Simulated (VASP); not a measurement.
# MgO (P-6m2) in VASP: further runs, part 2 of 2

VASP 6.6.1. The steps go on from the part before.

### Step 3. Single point, LDA

Input file INCAR:

```
ALGO = Normal ; EDIFF = 1E-6
ENCUT = 840 ; GGA = CA
GGA_COMPAT = False ; ISIF = 2
ISMEAR = -1 ; LASPH = True
LCHARG = False ; LREAL = False
LWAVE = False ; NBANDS = 15
NELM = 120 ; PREC = Accurate
SIGMA = 0.02
```

Input file KPOINTS:

```
k-points
0
Gamma
  6 6 6
```

Input file POSCAR:

```
MgO
1.0
    2.9380209034      0.0000000000      0.0000000000
   -1.4690104517      2.5444007392      0.0000000000
    0.0000000000      0.0000000000      2.6796800000
Mg O
1 1
Direct
    0.0000000000      0.0000000000      0.0000000000
    0.3333333333      0.6666666667      0.5000000000
```

Potentials or basis: VASP PAW LDA potentials, release 64 (Mg_sv, O).

On the command line:

```console
$ cat potpaw_LDA.64/Mg_sv/POTCAR potpaw_LDA.64/O/POTCAR > POTCAR
$ mpirun -np 1 vasp_std > vasp.out
```

OUTCAR:

```text
EDIFF = 1E-6
   ENCUT = 840
   GGA = CA
   ISIF = 2
   ISMEAR = -1
   LASPH = True
   LREAL = False
   NELM = 120
   PREC = Accurate

 ion  position               nearest neighbor table
   1  0.000  0.000  0.000-
   2  0.333  0.667  0.500-

  LATTYP: Found a hexagonal cell.
 ALAT       =     2.9380209034
 C/A-ratio  =     0.9120697531

  Lattice vectors:

 A1 = (   2.9380209034,   0.0000000000,   0.0000000000)
 A2 = (  -1.4690104517,   2.5444007392,   0.0000000000)
 A3 = (   0.0000000000,   0.0000000000,   2.6796800000)

Analysis of symmetry for initial positions (statically):
=====================================================================
 Subroutine PRICEL returns:
 Original cell was already a primitive cell.

 Routine SETGRP: Setting up the symmetry group for a
 hexagonal supercell.

 Subroutine GETGRP returns: Found 12 space group operations
 (whereof 12 operations were pure point group operations)
 out of a pool of 24 trial point group operations.

The static configuration has the point symmetry D_3h.

Analysis of symmetry for dynamics (positions and initial velocities):
=====================================================================
 Subroutine PRICEL returns:
 Original cell was already a primitive cell.

 Routine SETGRP: Setting up the symmetry group for a
 hexagonal supercell.

 Subroutine GETGRP returns: Found 12 space group operations
 (whereof 12 operations were pure point group operations)
 out of a pool of 24 trial point group operations.

The dynamic configuration has the point symmetry D_3h.

 Subroutine INISYM returns: Found 12 space group operations
 (whereof 12 operations are pure point group operations),
 and found     1 'primitive' translations

----------------------------------------------------------------------------------------

                                     Primitive cell

  volume of cell :      20.0320

  direct lattice vectors                    reciprocal lattice vectors
     2.938020903  0.000000000  0.000000000     0.340365175  0.196509926  0.000000000
    -1.469010452  2.544400739  0.000000000     0.000000000  0.393019851  0.000000000
     0.000000000  0.000000000  2.679680000     0.000000000  0.000000000  0.373178887

  length of vectors
     2.938020903  2.938020903  2.679680000     0.393019851  0.393019851  0.373178887

  position of ions in fractional coordinates (direct lattice)
     0.000000000  0.000000000  0.000000000
     0.333333333  0.666666667  0.500000000

  ion indices of the primitive-cell ions
   primitive index   ion index
                 1           1
                 2           2

----------------------------------------------------------------------------------------

 KPOINTS: k-points

Automatic generation of k-mesh.
 Grid dimensions read from file:
 generate k-points for:    6    6    6

 Generating k-lattice:

  Cartesian coordinates                     Fractional coordinates (reciprocal lattice)
     0.056727529  0.032751654  0.000000000     0.166666667 -0.000000000  0.000000000
     0.000000000  0.065503309  0.000000000     0.000000000  0.166666667  0.000000000
     0.000000000  0.000000000  0.062196481     0.000000000  0.000000000  0.166666667

  Length of vectors
     0.065503309  0.065503309  0.062196481

  Shift w.r.t. Gamma in fractional coordinates (k-lattice)
     0.000000000  0.000000000  0.000000000

 Subroutine IBZKPT returns following result:
 ===========================================

 Found     28 irreducible k-points:

 Following reciprocal coordinates:
            Coordinates               Weight
  0.000000  0.000000  0.000000      1.000000
  0.166667  0.000000  0.000000      6.000000
  0.333333  0.000000  0.000000      6.000000
  0.500000 -0.000000  0.000000      3.000000
  0.166667  0.166667  0.000000      6.000000
  0.333333  0.166667  0.000000     12.000000
[... 16 lines left out ...]
  0.166667  0.000000  0.500000      6.000000
  0.333333  0.000000  0.500000      6.000000
 [... further k-points ...]
   k-points           NKPTS =     28   k-points in BZ     NKDIM =     28   number of bands    NBANDS=     15
   number of dos      NEDOS =    301   number of ions     NIONS =      2
   total plane-waves  NPLWV =  21952
   dimension x,y,z NGX =    28 NGY =   28 NGZ =   28
   dimension x,y,z NGXF=    56 NGYF=   56 NGZF=   56
   ions per type =               1   1
   NGX,Y,Z   is equivalent  to a cutoff of  15.84, 15.84, 17.37 a.u.
   NGXF,Y,Z  is equivalent  to a cutoff of  31.69, 31.69, 34.74 a.u.
 SYSTEM =  unknown system
   PREC   = accura    normal or accurate (medium, high low for compatibility)
   ISTART =      0    job   : 0-new  1-cont  2-samecut
   ICHARG =      2    charge: 1-file 2-atom 10-const
   ISPIN  =      1    spin polarized calculation?
   LNONCOLLINEAR =      F non collinear calculations
   LSORBIT =      F    spin-orbit coupling
   LASPH  =      T    aspherical Exc in radial PAW
   ENCUT  =  840.0 eV  61.74 Ry    7.86 a.u.   6.94  6.94  6.33*2*pi/ulx,y,z
   NELM   =    120;   NELMIN=  2; NELMDL= -5     # of ELM steps
   EDIFF  = 0.1E-05   stopping-criterion for ELM
   LREAL  =      F    real-space projection
   EDIFFG = 0.1E-04   stopping-criterion for IOM
   NSW    =      0    number of steps for IOM
   IBRION =     -1    ionic relax: 0-MD 1-quasi-New 2-CG
   NFREE  =      0    steps in history (QN), initial steepest desc. (CG)
   ISIF   =      2    stress and relaxation
   ISYM   =      2    0-nonsym 1-usesym 2-fastsym
   POTIM  = 0.5000    time-step for ionic-motion
   TEBEG  =    0.0;   TEEND  =   0.0 temperature during run
   PSTRESS=    0.0 pullay stress
   NELECT =      16.0000    total number of electrons
   NUPDOWN=      -1.0000    fix difference up-down
   EMIN   =  10.00;   EMAX   =-10.00  energy-range for DOS
   EFERMI =   0.00;   METHOD = LEGACY
   ISMEAR =    -1;   SIGMA  =   0.02  broadening in eV -4-tet -1-fermi 0-gaus
   EFERMI_NEDOS =   21; number of points for ismear=-14 and -15
   IALGO  =     38    algorithm
   IMIX   =      4    mixing-type and parameters
     AMIX     =   0.40;   BMIX     =  1.00
     AMIX_MAG =   1.60;   BMIX_MAG =  1.00
  volume/ion in A,a.u.               =      10.02        67.59
  Fermi-wavevector in a.u.,A,eV,Ry     =   1.518939  2.870379 31.391038  2.307176
  Thomas-Fermi vector in A             =   2.627992
   LORBIT       =      0    0 simple, 1 ext, 2 COOP (PROOUT), +10 PAW based schemes
   GGA     = CA    functional components
   LHFCALC =     F    Hartree Fock is set to
   AEXX    =    0.0000 exact exchange contribution
   IVDW    =     0    specifies the selected vdW correction
   LEPSILON=     F    determine dielectric tensor
   LRPA    =     F    only Hartree local field effects (RPA)
 non-spin polarized calculation
  energy-cutoff  :      840.00
  volume of cell :       20.03
 maximum number of plane-waves:      1135
 NGX is ok and might be reduce to    28

 number of electron      16.0000010 magnetization

 Free energy of the ion-electron system (eV)
  ---------------------------------------------------
  ext. energy  EPLUGINS =         0.00000000
  ---------------------------------------------------
  free energy    TOTEN  =       -12.49766869 eV

  energy without entropy =      -12.49766869  energy(sigma->0) =      -12.49766869

 E-fermi :   3.2636     XC(G=0): -11.5492

 val. band max:        2.7108904102   @ k =   0.3333   0.3333   0.0000
 cond. band min:       5.6690517183   @ k =   0.0000   0.0000   0.0000
 fundamental gap:      2.9581613081
 Fermi energy:         3.2636107030

 k-point     1 :       0.0000    0.0000    0.0000
  band No.  band energies     occupation
      1     -69.6689      2.00000
      2     -37.1427      2.00000
      3     -37.1427      2.00000
      4     -37.0864      2.00000
      5     -14.4371      2.00000
      6       2.1061      2.00000
      7       2.1061      2.00000
      8       2.3069      2.00000
      9       5.6691      0.00000
     10      14.3432      0.00000
     11      18.0164      0.00000
     12      18.0164      0.00000
     13      22.3738      0.00000
     14      23.2965      0.00000
[... 401 lines left out ...]
      2     -37.1955      2.00000
      3     -37.1808      2.00000
      4     -37.1429      2.00000
      5     -12.7643      2.00000
      6      -1.5208      2.00000
      7       0.0369      2.00000
      8       2.0526      2.00000
      9       9.1785      0.00000
     10      13.6975      0.00000
     11      17.1124      0.00000
     12      17.1246      0.00000
     13      18.0302      0.00000
     14      23.7198      0.00000
     15      24.0197      0.00000

 [... further k-points ...]

------------------------ aborting loop because EDIFF is reached ----------------------------------------

  FORCE on cell =-STRESS in cart. coord.  units (eV):
  Direction    XX          YY          ZZ          XY          YZ          ZX
  --------------------------------------------------------------------------------------
  -------------------------------------------------------------------------------------
  Total       -1.0834889     -1.0834889     -1.2214115      0.0000000      0.0000000      0.0000000
  in kB      -86.6586077    -86.6586077    -97.6898076      0.0000000      0.0000000      0.0000000
  external PRESSURE =     -90.3356744 kB  Pullay stress =       0.0000000 kB

 VOLUME and BASIS-vectors are now :
 -----------------------------------------------------------------------------
  energy-cutoff  :      840.00
  volume of cell :       20.03
      direct lattice vectors                 reciprocal lattice vectors
     2.938020903  0.000000000  0.000000000     0.340365175  0.196509926  0.000000000
    -1.469010452  2.544400739  0.000000000     0.000000000  0.393019851  0.000000000
     0.000000000  0.000000000  2.679680000     0.000000000  0.000000000  0.373178887

 POSITION                                       TOTAL-FORCE (eV/Angst)
 -----------------------------------------------------------------------------------
      0.00000      0.00000      0.00000         0.000000      0.000000      0.000000
     -0.00000      1.69627      1.33984        -0.000000      0.000000      0.000000
 -----------------------------------------------------------------------------------
    total drift:                               -0.000000      0.000000     -0.000000

  FREE ENERGIE OF THE ION-ELECTRON SYSTEM (eV)
  ---------------------------------------------------
  free  energy   TOTEN  =       -12.4976686867 eV

  energy  without entropy=      -12.4976686867  energy(sigma->0) =      -12.49766869
```

OSZICAR:

```text
N       E                     dE             d eps       ncg     rms          rms(c)
DAV:   1     0.157913118154E+03    0.15791E+03   -0.13634E+04   840   0.176E+03
DAV:   2    -0.844733234804E+01   -0.16636E+03   -0.15705E+03  1043   0.423E+02
DAV:   3    -0.142075952104E+02   -0.57603E+01   -0.57324E+01  1034   0.778E+01
DAV:   4    -0.142881977586E+02   -0.80603E-01   -0.80589E-01   987   0.911E+00
DAV:   5    -0.142895878938E+02   -0.13901E-02   -0.13901E-02  1064   0.969E-01    0.866E+00
DAV:   6    -0.125949759628E+02    0.16946E+01   -0.24252E+00   861   0.153E+01    0.294E+00
DAV:   7    -0.125378449570E+02    0.57131E-01   -0.14623E-01   931   0.344E+00    0.172E+00
DAV:   8    -0.124987655850E+02    0.39079E-01   -0.61619E-02  1022   0.235E+00    0.363E-01
DAV:   9    -0.124976184800E+02    0.11471E-02   -0.42682E-03   980   0.545E-01    0.997E-02
DAV:  10    -0.124976959488E+02   -0.77469E-04   -0.18079E-04  1029   0.200E-01    0.639E-02
DAV:  11    -0.124976688640E+02    0.27085E-04   -0.41078E-05   980   0.803E-02    0.403E-03
DAV:  12    -0.124976686867E+02    0.17735E-06   -0.18196E-06   987   0.175E-02
   1 F= -.12497669E+02 E0= -.12497669E+02  d E =-.182713E-13
```

stdout:

```text
POSCAR found type information on POSCAR MgO
 POSCAR found :  2 types and       2 ions
 scaLAPACK will be used
 LDA part: xc-table for (Slater(with rela. corr.)+CA(PZ))
 , standard interpolation
 POSCAR, INCAR and KPOINTS ok, starting setup
 FFT: planning ... GRIDC
 FFT: planning ... GRID_SOFT
 FFT: planning ... GRID
 WAVECAR not read
 entering main loop
```

Run time: 18 s. Hardware: 1 thread of Intel Xeon Platinum 8259CL at 2.50GHz (Skylake/Cascade Lake), shared host; peak memory 0.14 GiB.

Results:

* Free energy: -12.4977 eV
* Pressure: -9.0 GPa
* Band gap on the k mesh: 2.96 eV (least direct gap 3.36 eV)

Caveat: the cell stands under tension.
